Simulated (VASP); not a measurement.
Here is a VASP 6.6.1 calculation.

Contents of INCAR:

```
SYSTEM = N
PREC = Accurate
ENCUT = 520
EDIFF = 1E-6
ISMEAR = 0
SIGMA = 0.1
LREAL = .False.
LASPH = .True.
NELM = 80
ALGO = Normal
ISIF = 2
LWAVE = .False.
LCHARG = .True.
GGA = PE
LELF = .True.
LVHAR = .True.
NBANDS = 24
```

The input KPOINTS:

```
Automatic mesh
0
Gamma
  12 12 12
  0 0 0
```

File POSCAR:

```
N
1.0
   -1.2910334566      2.2361355412     -2.4550398323
    2.5820669133      0.0000000000     -2.4550398323
   -1.2910334567     -2.2361355412     -2.4550398323
N
6
Direct
    0.5833333333      0.9166666667      0.2500000000
    0.2500000000      0.5833333333      0.9166666667
    0.9166666667      0.2500000000      0.5833333333
    0.7500000000      0.4166666667      0.0833333333
    0.4166666667      0.0833333333      0.7500000000
    0.0833333333      0.7500000000      0.4166666667
```

Potentials or basis: VASP PAW PBE potentials, release 64 (N).

The run is started by

```bash
$ cat potpaw_PBE.64/N/POTCAR > POTCAR
$ mpirun -np 1 vasp_std > vasp.out
```

(1) What does it give for the band gap on the k mesh?

(2) What does it give for the pressure?

Results:

(1) zero (bands 15 and 16 overlap by 2.88 eV).

(2) 0.0 GPa.

The PBE single point behind this (6 atoms in its input) took 81 s of wall time on one MPI rank of Intel Xeon Platinum 8488C (Sapphire Rapids). The host was shared with other jobs, which can slow a run.
